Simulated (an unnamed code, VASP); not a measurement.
Mg2SO: VASP beside the unnamed code

File POSCAR:

```
Mg2SO
1.0
    3.6271708449      0.0000000000      0.0000000000
   -1.8135854225      3.1412220956      0.0000000000
    0.0000000000      0.0000000000      5.9229709337
O S Mg
1 1 2
Direct
    0.6666666667      0.3333333333     -0.0001401527
    0.3333333333      0.6666666667      0.4966184832
    0.6666666667      0.3333333333      0.6701691248
    0.3333333333      0.6666666667      0.0833525446
```

The input INCAR.step1:

```
SYSTEM = Mg2SO
PREC = Accurate
ENCUT = 660
ISMEAR = 0
SIGMA = 0.01
LREAL = .False.
LASPH = .True.
NELM = 120
NBANDS = 16
GGA = PE
ALGO = Normal
EDIFF = 1E-5
LWAVE = .True.
LCHARG = .False.
GGA_COMPAT = .False.
```

Contents of INCAR.step2:

```
SYSTEM = Mg2SO
PREC = Accurate
ENCUT = 660
EDIFF = 1E-6
ISMEAR = 0
SIGMA = 0.01
LREAL = .False.
LASPH = .True.
NELM = 120
ALGO = Normal
ISIF = 2
LWAVE = .False.
LCHARG = .False.
METAGGA = R2SCAN
LMIXTAU = .True.
NBANDS = 16
ISTART = 1
GGA_COMPAT = .False.
```

Contents of KPOINTS:

```
Automatic mesh
0
Gamma
  6 6 4
  0 0 0
```

Input for the unnamed code:

```yaml
crystal:
  lattice:
    - [3.6271708449, 0.0, 0.0]
    - [-1.8135854225, 3.1412220956, 0.0]
    - [0.0, 0.0, 5.9229709337]
  atoms:
    - { symbol: O, position: [0.6666666667, 0.3333333333, -0.0001401527] }
    - { symbol: S, position: [0.3333333333, 0.6666666667, 0.4966184832] }
    - { symbol: Mg, position: [0.6666666667, 0.3333333333, 0.6701691248] }
    - { symbol: Mg, position: [0.3333333333, 0.6666666667, 0.0833525446] }
kpoints:
  mp_grid: { grid: [6, 6, 4] }
hamiltonian:
  xc: r2scan
scf:
  occupations: { method: fixed }
output:
  optics:
    e_range: [0, 13]
    de: 0.05
    sigma: 0.1
    bands: { spectra_wanted_up_to: 13 }
  write_density: true
  write_potential: true
  elf: true
  volumetric_format: npy
```

Alike in both runs: task single point; functional r2SCAN; k mesh 6 × 6 × 4; no spin polarisation.

|  | VASP | unnamed code |
| --- | --- | --- |
| version | VASP 6.6.1 | unnamed code |
| potentials or method | VASP PAW PBE potentials, release 64 (O, S, Mg) | plane waves, PAW |
| plane-wave cutoff (eV) | 660 | 500 |
| occupations | gaussian, width 0.01 eV | fixed |
| valence electrons in the cell | 16 | 32 |

```tsv
	VASP	unnamed code	unnamed code less VASP
gap on the k mesh at the Fermi level (eV)	2.13	2.15	+0.015
```

VASP's potentials were made for PBE, not for r2SCAN. VASP's potentials hold 16 valence electrons a cell and the unnamed code's 32, so a difference there can come from the potentials and not from the codes.

Time and hardware:

|  | VASP | unnamed code |
| --- | --- | --- |
| wall time | not given | 38 s |
| run on | 1 core | 4 threads |
| processor | Intel Xeon 8259CL | Arm Neoverse V1 |
| launch command | `mpirun -np 1 vasp_std > vasp.out` | `dft run input.yaml --threads 4 --pin off --max-ram 3686MiB --backend cpu --events-out ev --progress --plain --runs-dir out` |

Each run was timed once on a shared host, so it is rough. A time includes anything else that the run computed. The unnamed code was a development build.
